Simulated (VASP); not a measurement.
Set up this calculation in VASP 6.6.1, as the native input.

```
Task                   : relaxation of cell and atoms
Functional             : PBE
Potentials or basis    : VASP PAW PBE potentials, release 64 (Mo_sv, S)
Cutoff                 : 600 eV
k mesh                 : 12 × 12 × 12
Occupations            : gaussian, width 0.1 eV
Spin                   : no spin polarisation
Dipole correction      : no
Further INCAR settings : ALGO = Fast; EDIFF = 1e-06; IBRION = 2; EDIFFG = -0.01; NSW = 100; ISIF = 3
```

The structure of MoS2 lies in POSCAR:

```
MoS2
1.0
   -2.3895702474      2.3895702474      4.5625835536
    2.3895702474     -2.3895702474      4.5625835536
    2.3895702474      2.3895702474     -4.5625835536
Mo S
2 4
Direct
    0.5000000000      0.5000000000      0.0000000000
    0.2500000000      0.7500000000      0.5000000000
    0.2312536466      0.2312536466      0.0000000000
    0.9812536466      0.4812536466      0.5000000000
    0.5187463534      0.0187463534      0.5000000000
    0.7687463534      0.7687463534      0.0000000000
```

The cell was generated, and may not be a known phase.

The input as run:

INCAR

```
ALGO = Fast
EDIFF = 1E-6
EDIFFG = -0.01
ENCUT = 600
GGA = PE
IBRION = 2
ISIF = 3
ISMEAR = 0
LASPH = True
LCHARG = False
LREAL = False
LWAVE = False
NELM = 80
NSW = 100
PREC = Accurate
SIGMA = 0.1
```

KPOINTS

```
k-points
0
Gamma
  12 12 12
```

Potentials or basis: VASP PAW PBE potentials, release 64 (Mo_sv, S).

Launch:

```bash
$ cat potpaw_PBE.64/Mo_sv/POTCAR potpaw_PBE.64/S/POTCAR > POTCAR
$ mpirun -np 1 vasp_std > vasp.out
```

Results of the run:

- Relaxed volume: 17.47 Å³/atom
- Relaxed cell: a = 5.702 Å, b = 5.702 Å, c = 5.702 Å, α = 130.46°, β = 130.46°, γ = 72.67°
- Space group after relaxing (to 0.1 Å): I4_1/amd (No. 141)
- Energy gained by relaxing: 0.3 meV/atom
- Ionic steps: 12
- Pressure after relaxing: 0.0 GPa
- Band gap on the k mesh: zero (bands 26 and 27 overlap by 2.08 eV)

It took 110 min on 1 thread of Oxide Virtual Turin-like Processor, on a shared host, peak memory 0.68 GiB.
